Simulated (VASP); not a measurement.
The system is LiH.

```xyz
2
Lattice="0.0000 2.0368 2.0368 2.0368 0.0000 2.0368 2.0368 2.0368 0.0000" Properties=species:S:1:pos:R:3 pbc="T T T"
Li    0.0000    0.0000    0.0000
H     2.0368    2.0368    2.0368
```

* Program: VASP 6.6.1
* Task: relaxation of cell and atoms
* Functional: PBEsol
* Potentials or basis: VASP PAW PBE potentials, release 64 (Li_sv, H)
* Cutoff: 750 eV
* k mesh: 10 × 10 × 10
* Occupations: gaussian, width 0.02 eV
* Spin: no spin polarisation

At the start: pressure -2.4 GPa; volume 8.45 Å³/atom.

Q: Where does the relaxation end?

A: Over 4 steps the energy falls by 4.5 meV/atom and the volume is 7.87 Å³/atom (-6.9 %); space group Fm-3m (No. 225, to 0.1 Å) before and after.

Step by step:
```csv
step,energy change (eV),largest force (eV/Å),pressure (GPa),volume (Å³)
1,0.0000,0.0000,-2.39,16.90
2,-0.0040,0.0000,-1.83,16.59
3,-0.0090,0.0000,-0.27,15.86
4,-0.0091,0.0000,0.01,15.74
```

Final structure:
```cif
data_structure
_symmetry_space_group_name_H-M 'P 1'
_symmetry_Int_Tables_number 1
_cell_length_a 2.8129
_cell_length_b 2.8129
_cell_length_c 2.8129
_cell_angle_alpha 60.000
_cell_angle_beta 60.000
_cell_angle_gamma 60.000
_cell_volume 15.74
loop_
_atom_site_label
_atom_site_type_symbol
_atom_site_fract_x
_atom_site_fract_y
_atom_site_fract_z
_atom_site_occupancy
Li1 Li 0.00000 0.00000 0.00000 1
H1 H 0.50000 0.50000 0.50000 1
```

Caveat: the PAW data sets were made with another functional, which shifts forces and pressure a little.

The PBEsol cell relaxation behind this (2 atoms in its input) took 50 s of wall time on one MPI rank of Intel Xeon 8259CL. Launch command: `mpirun -np 1 vasp_std > vasp.out`. The host was shared with other jobs.
